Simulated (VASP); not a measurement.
Set up this calculation in VASP 6.6.1, as the native input.

```yaml
Task: relaxation of cell and atoms
Functional: PBEsol
Potentials_or_basis: VASP PAW PBE potentials, release 64 (Si, Ni)
Cutoff: 600 eV
k_mesh: 14 × 14 × 14
Occupations: gaussian, width 0.1 eV
Spin: no spin polarisation
Target_pressure: 1 GPa
Dipole_correction: no
Further_INCAR_settings: ALGO = Normal; EDIFF = 1e-07; IBRION = 2; EDIFFG = -0.008; NSW = 70; ISIF = 3
```

The structure of Si2Ni lies in POSCAR:

```
Si2Ni
1.0
    0.0000000000      2.6869087525      2.6869087525
    2.6869087525      0.0000000000      2.6869087525
    2.6869087525      2.6869087525      0.0000000000
Si Ni
2 1
Direct
    0.2500000000      0.2500000000      0.2500000000
    0.7500000000      0.7500000000      0.7500000000
    0.0000000000      0.0000000000      0.0000000000
```

One way to write it, as run:

INCAR

```
PREC = Accurate
ENCUT = 600
EDIFF = 1E-7
ISMEAR = 0
SIGMA = 0.1
LREAL = F
LASPH = T
NELM = 80
ALGO = Normal
ISIF = 3
LWAVE = F
LCHARG = F
GGA = PS
IBRION = 2
NSW = 70
EDIFFG = -0.008
PSTRESS = 10.0
```

KPOINTS

```
regular mesh
0
Gamma
  14 14 14
```

Potentials or basis: VASP PAW PBE potentials, release 64 (Si, Ni).

Launch:

```sh
$ cat potpaw_PBE.64/Si/POTCAR potpaw_PBE.64/Ni/POTCAR > POTCAR
$ mpirun -np 1 vasp_std > vasp.out
```

Results of the run:

- Relaxed volume: 12.99 Å³/atom
- Relaxed cell: a = 3.805 Å, b = 3.805 Å, c = 3.805 Å, α = 60.00°, β = 60.00°, γ = 60.00°
- Space group after relaxing (to 0.1 Å): Fm-3m (No. 225)
- Energy change on relaxing (the run minimises the enthalpy): -0.5 meV/atom
- Ionic steps: 3
- Pressure after relaxing: 1.0 GPa
- Band gap on the k mesh: zero (bands 9 and 10 overlap by 2.13 eV)

Caveat: the cell is relaxed towards a set pressure, so the run minimises the enthalpy, not the energy; the PAW data sets were made with another functional, which shifts forces and pressure a little.

It took 3.1 min on 1 thread of Intel(R) Xeon(R) Platinum 8488C (Sapphire Rapids) (shared host), peak memory 0.22 GiB.
